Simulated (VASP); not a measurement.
Input of a VASP 6.6.1 run:

INCAR

```
PREC     = Accurate       # precision mode
ENCUT    = 600            # plane-wave cutoff, eV
EDIFF    = 1E-8           # SCF threshold, eV
ISMEAR   = -1             # smearing method
SIGMA    = 0.1            # smearing width, eV
LREAL    = False          # projectors in reciprocal space
LASPH    = True           # aspherical terms in the spheres
NELM     = 200            # most SCF steps
ALGO     = Normal         # electronic algorithm
ISIF     = 2              # what is computed and relaxed
LWAVE    = False          # write WAVECAR
LCHARG   = True           # write CHGCAR
GGA      = PE             # functional
IBRION   = 8              # ionic algorithm
NSW      = 1              # ionic steps
GGA_COMPAT= False        
LMAXMIX  = 6              # l up to which the mixer works
```

Contents of KPOINTS:

```
regular mesh
0
Gamma
  6 6 6
```

Contents of POSCAR:

```
GdN
1.0
    0.0000000000      2.4850000000      2.4850000000
    2.4850000000     -2.4850000000      0.0000000000
    2.4850000000      0.0000000000     -2.4850000000
Gd N
1 1
Direct
    0.0000000000      0.0000000000      0.0000000000
    0.5000000000      0.5000000000      0.5000000000
```

Potentials or basis: VASP PAW PBE potentials, release 64 (Gd, N).

Launch:

```console
$ cat potpaw_PBE.64/Gd/POTCAR potpaw_PBE.64/N/POTCAR > POTCAR
$ mpirun -np 1 vasp_std > vasp.out
```

**Question.** What does it give for the highest phonon frequency at Γ, LO-TO splitting left out?

**Answer.** 206 cm⁻¹.

**Question.** What does it give for the most unstable mode?

**Answer.** 36i cm⁻¹.

Phonon frequencies in cm⁻¹ (negative: imaginary):
```
              q point              frequencies
(0.000, 0.000, 0.000)  -36 -36 -36 206 206 206
```

Caveat: the k points lie up to 0.36 Å⁻¹ apart; the cell wasn't relaxed at this level first, which shifts response properties; some modes are imaginary; spin-orbit coupling is left out, which moves the levels of the heavy elements; the run has no spin polarisation; without U or exact exchange the f levels are misplaced, which can close gaps and shift moments and volumes. Spin polarisation is off, so any magnetic state and its effect on volume and gap are missing.

The PBE phonon run behind this needed 2.4 min on one MPI rank of Intel Xeon Platinum 8259CL (Skylake/Cascade Lake). The host was shared with other jobs, which can slow a run.
